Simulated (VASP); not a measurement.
# PbS (Fm-3m) in VASP: single point with PBE

Aim: the single point of PbS with PBE.

Program: VASP 6.6.1. These are calculated values, not measurements. Logs are shortened: lines on timing, memory, paths and dates and some standing lists are left out, and cuts for length are marked.

### 1 The cell of the first run

It takes space group Fm-3m (No. 225, cubic). Conventional cell: a = 6.009 Å, b = 6.009 Å, c = 6.009 Å, α = 90.00°, β = 90.00°, γ = 90.00°. Within 4.0 Å of Pb (site symmetry m-3m) lie 6 S at 3.00 Å. S (site symmetry m-3m) has 6 Pb at 3.00 Å within 4.0 Å.

### 2 Single point, PBE

Input file INCAR:

```
SYSTEM = PbS
ALGO = Normal ; EDIFF = 1E-6
ENCUT = 500 ; GGA = PE
GGA_COMPAT = .False. ; ISIF = 2
ISMEAR = 0 ; LASPH = .True.
LCHARG = .False. ; LREAL = .False.
LWAVE = .False. ; NBANDS = 17
NELM = 120 ; PREC = Accurate
SIGMA = 0.02
```

Input file KPOINTS:

```
k-points
0
Gamma
  10 10 10
  0 0 0
```

Input file POSCAR:

```
PbS
1.0
    0.0000000000      3.0044370258      3.0044370258
    3.0044370258      0.0000000000      3.0044370258
    3.0044370258      3.0044370258      0.0000000000
Pb S
1 1
Direct
    0.0000000000      0.0000000000      0.0000000000
    0.5000000000      0.5000000000      0.5000000000
```

Potentials or basis: VASP PAW PBE potentials, release 64 (Pb_d, S).

Started as:

```bash
$ cat potpaw_PBE.64/Pb_d/POTCAR potpaw_PBE.64/S/POTCAR > POTCAR
$ mpirun -np 1 vasp_std > vasp.out
```

OUTCAR:

```text
SYSTEM = PbS
   EDIFF = 1E-6
   ENCUT = 500
   GGA = PE
   ISIF = 2
   ISMEAR = 0
   LASPH = .True.
   LREAL = .False.
   NELM = 120
   PREC = Accurate

 ion  position               nearest neighbor table
   1  0.000  0.000  0.000-   2 3.00   2 3.00   2 3.00   2 3.00   2 3.00   2 3.00
   2  0.500  0.500  0.500-   1 3.00   1 3.00   1 3.00   1 3.00   1 3.00   1 3.00

  LATTYP: Found a face centered cubic cell.
 ALAT       =     6.0088740516

  Lattice vectors:

 A1 = (   0.0000000000,   3.0044370258,   3.0044370258)
 A2 = (   3.0044370258,   0.0000000000,   3.0044370258)
 A3 = (   3.0044370258,   3.0044370258,   0.0000000000)

Analysis of symmetry for initial positions (statically):
=====================================================================
 Subroutine PRICEL returns:
 Original cell was already a primitive cell.

 Routine SETGRP: Setting up the symmetry group for a
 face centered cubic supercell.

 Subroutine GETGRP returns: Found 48 space group operations
 (whereof 48 operations were pure point group operations)
 out of a pool of 48 trial point group operations.

The static configuration has the point symmetry O_h .

Analysis of symmetry for dynamics (positions and initial velocities):
=====================================================================
 Subroutine PRICEL returns:
 Original cell was already a primitive cell.

 Routine SETGRP: Setting up the symmetry group for a
 face centered cubic supercell.

 Subroutine GETGRP returns: Found 48 space group operations
 (whereof 48 operations were pure point group operations)
 out of a pool of 48 trial point group operations.

The dynamic configuration has the point symmetry O_h .

 Subroutine INISYM returns: Found 48 space group operations
 (whereof 48 operations are pure point group operations),
 and found     1 'primitive' translations

----------------------------------------------------------------------------------------

                                     Primitive cell

  volume of cell :      54.2400

  direct lattice vectors                    reciprocal lattice vectors
     0.000000000  3.004437026  3.004437026    -0.166420529  0.166420529  0.166420529
     3.004437026  0.000000000  3.004437026     0.166420529 -0.166420529  0.166420529
     3.004437026  3.004437026  0.000000000     0.166420529  0.166420529 -0.166420529

  length of vectors
[... 80 lines left out ...]
   ENCUT  =  500.0 eV  36.75 Ry    6.06 a.u.   7.75  7.75  7.75*2*pi/ulx,y,z
   NELM   =    120;   NELMIN=  2; NELMDL= -5     # of ELM steps
   EDIFF  = 0.1E-05   stopping-criterion for ELM
   LREAL  =      F    real-space projection
   EDIFFG = 0.1E-04   stopping-criterion for IOM
   NSW    =      0    number of steps for IOM
   IBRION =     -1    ionic relax: 0-MD 1-quasi-New 2-CG
   NFREE  =      0    steps in history (QN), initial steepest desc. (CG)
   ISIF   =      2    stress and relaxation
   ISYM   =      2    0-nonsym 1-usesym 2-fastsym
   POTIM  = 0.5000    time-step for ionic-motion
   TEBEG  =    0.0;   TEEND  =   0.0 temperature during run
   PSTRESS=    0.0 pullay stress
   NELECT =      20.0000    total number of electrons
   NUPDOWN=      -1.0000    fix difference up-down
   EMIN   =  10.00;   EMAX   =-10.00  energy-range for DOS
   EFERMI =   0.00;   METHOD = LEGACY
   ISMEAR =     0;   SIGMA  =   0.02  broadening in eV -4-tet -1-fermi 0-gaus
   EFERMI_NEDOS =   21; number of points for ismear=-14 and -15
   IALGO  =     38    algorithm
   IMIX   =      4    mixing-type and parameters
     AMIX     =   0.40;   BMIX     =  1.00
     AMIX_MAG =   1.60;   BMIX_MAG =  1.00
  volume/ion in A,a.u.               =      27.12       183.01
  Fermi-wavevector in a.u.,A,eV,Ry     =   1.173938  2.218421 18.750594  1.378130
  Thomas-Fermi vector in A             =   2.310343
   LORBIT       =      0    0 simple, 1 ext, 2 COOP (PROOUT), +10 PAW based schemes
   GGA     = PE    functional components
   LHFCALC =     F    Hartree Fock is set to
   AEXX    =    0.0000 exact exchange contribution
   IVDW    =     0    specifies the selected vdW correction
   LEPSILON=     F    determine dielectric tensor
   LRPA    =     F    only Hartree local field effects (RPA)
 non-spin polarized calculation
 Gauss-broadening in eV      SIGMA  =   0.02
  energy-cutoff  :      500.00
  volume of cell :       54.24
 maximum number of plane-waves:      1411
   NGX = 15   NGY = 15   NGZ = 15

 number of electron      20.0000003 magnetization

 Free energy of the ion-electron system (eV)
  ---------------------------------------------------
  ext. energy  EPLUGINS =         0.00000000
  ---------------------------------------------------
  free energy    TOTEN  =        -8.76945174 eV

  energy without entropy =       -8.76945174  energy(sigma->0) =       -8.76945174

 E-fermi :   5.4306     XC(G=0):  -9.5005

 val. band max:        5.2817558257   @ k =   0.5000   0.0000   0.0000
 cond. band min:       5.7806150419   @ k =   0.5000   0.0000   0.0000
 fundamental gap:      0.4988592162
 Fermi energy:         5.4306411481

 k-point     1 :       0.0000    0.0000    0.0000
  band No.  band energies     occupation
      1     -11.4463      2.00000
      2     -11.4463      2.00000
      3     -11.4463      2.00000
      4     -11.4289      2.00000
      5     -11.4289      2.00000
      6      -7.9335      2.00000
[... 457 lines left out ...]
      4     -11.4070      2.00000
      5     -11.4023      2.00000
      6      -6.7891      2.00000
[... 9 lines left out ...]
     16      16.2435      0.00000
     17      16.9128      0.00000

 [... further k-points ...]

------------------------ aborting loop because EDIFF is reached ----------------------------------------

  FORCE on cell =-STRESS in cart. coord.  units (eV):
  Direction    XX          YY          ZZ          XY          YZ          ZX
  --------------------------------------------------------------------------------------
  -------------------------------------------------------------------------------------
  Total       -0.0223984     -0.0223984     -0.0223984      0.0000000     -0.0000000     -0.0000000
  in kB       -0.6616183     -0.6616183     -0.6616183      0.0000000     -0.0000000     -0.0000000
  external PRESSURE =      -0.6616183 kB  Pullay stress =       0.0000000 kB

 VOLUME and BASIS-vectors are now :
 -----------------------------------------------------------------------------
  energy-cutoff  :      500.00
  volume of cell :       54.24
      direct lattice vectors                 reciprocal lattice vectors
     0.000000000  3.004437026  3.004437026    -0.166420529  0.166420529  0.166420529
     3.004437026  0.000000000  3.004437026     0.166420529 -0.166420529  0.166420529
     3.004437026  3.004437026  0.000000000     0.166420529  0.166420529 -0.166420529

 POSITION                                       TOTAL-FORCE (eV/Angst)
 -----------------------------------------------------------------------------------
      0.00000      0.00000      0.00000        -0.000000      0.000000     -0.000000
      3.00444      3.00444      3.00444         0.000000     -0.000000      0.000000
 -----------------------------------------------------------------------------------
    total drift:                                0.000000     -0.000000     -0.000000

  FREE ENERGIE OF THE ION-ELECTRON SYSTEM (eV)
  ---------------------------------------------------
  free  energy   TOTEN  =        -8.7694517424 eV

  energy  without entropy=       -8.7694517424  energy(sigma->0) =       -8.76945174
```

Run time: 57 s. Hardware: 1 thread of Intel Xeon 8259CL, shared host; peak memory 0.19 GiB.

What came out:

```yaml
Free_energy: -8.7695 eV
Pressure: -0.1 GPa
Band_gap_on_the_k_mesh: 0.50 eV
```

Caveat: spin-orbit coupling is left out, which moves the levels of the heavy elements.
